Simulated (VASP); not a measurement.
Input of a VASP 6.6.1 run:

POSCAR

```
NaScSb
1.0
    4.4139390000     -0.0152080000      0.0355860000
   -2.2201400000      3.8762310000     -0.0330580000
    0.0800340000     -0.0396430000      9.9573210000
Sb Sc Na
2 2 2
Direct
    0.3289660000      0.6461080000      0.2520550000
    0.6598430000      0.3394490000      0.7525380000
    0.3232670000      0.6504340000      0.7532550000
    0.6676530000      0.3431950000      0.2491410000
    0.9958310000      0.9950000000      0.0006570000
    0.0012010000      0.9896170000      0.4987520000
```

File INCAR.step1:

```
PREC     = Accurate       # precision mode
ENCUT    = 550            # plane-wave cutoff, eV
ISMEAR   = -1             # smearing method
SIGMA    = 0.1            # smearing width, eV
LREAL    = F              # projectors in reciprocal space
LASPH    = T              # aspherical terms in the spheres
NELM     = 120            # most SCF steps
NBANDS   = 32             # bands
GGA      = PE             # functional
ALGO     = Normal         # electronic algorithm
EDIFF    = 1E-5           # SCF threshold, eV
LWAVE    = T              # write WAVECAR
LCHARG   = F              # write CHGCAR
GGA_COMPAT= F
```

File INCAR.step2:

```
PREC     = Accurate       # precision mode
ENCUT    = 550            # plane-wave cutoff, eV
EDIFF    = 1E-6           # SCF threshold, eV
ISMEAR   = -1             # smearing method
SIGMA    = 0.1            # smearing width, eV
LREAL    = F              # projectors in reciprocal space
LASPH    = T              # aspherical terms in the spheres
NELM     = 120            # most SCF steps
ALGO     = Normal         # electronic algorithm
ISIF     = 2              # what is computed and relaxed
LWAVE    = F              # write WAVECAR
LCHARG   = T              # write CHGCAR
METAGGA  = R2SCAN         # meta-GGA
LMIXTAU  = T            
LELF     = T              # ELF
LVHAR    = T            
NBANDS   = 32             # bands
ISTART   = 1            
GGA_COMPAT= F
```

File KPOINTS:

```
Automatic mesh
0
Gamma
  5 5 2
  0 0.5 0.5
```

Potentials or basis: VASP PAW PBE potentials, release 64 (Sb, Sc_sv, Na_pv).

Launch:

```sh
$ cat potpaw_PBE.64/Sb/POTCAR potpaw_PBE.64/Sc_sv/POTCAR potpaw_PBE.64/Na_pv/POTCAR > POTCAR
$ cp INCAR.step1 INCAR
$ mpirun -np 1 vasp_std > vasp.out
$ cp INCAR.step2 INCAR
$ mpirun -np 1 vasp_std > vasp.out
```

Question: What does it give for the pressure?

Answer: 11.1 GPa.

Question: Predict the largest force.

Answer: 1.986 eV/Å.

Stress tensor (GPa, compression positive):
```
21.35 -1.49  0.10
-1.49 12.30  0.05
 0.10  0.05 -0.23
```

Caveat: the stress differs along the axes, from -0 to 21 GPa; the PAW data sets were made with another functional, which shifts forces and pressure a little.

The r2SCAN single point behind this (6 atoms in its input) needed 19 min on one MPI rank of Intel Xeon 8259CL. The host was shared with other jobs.
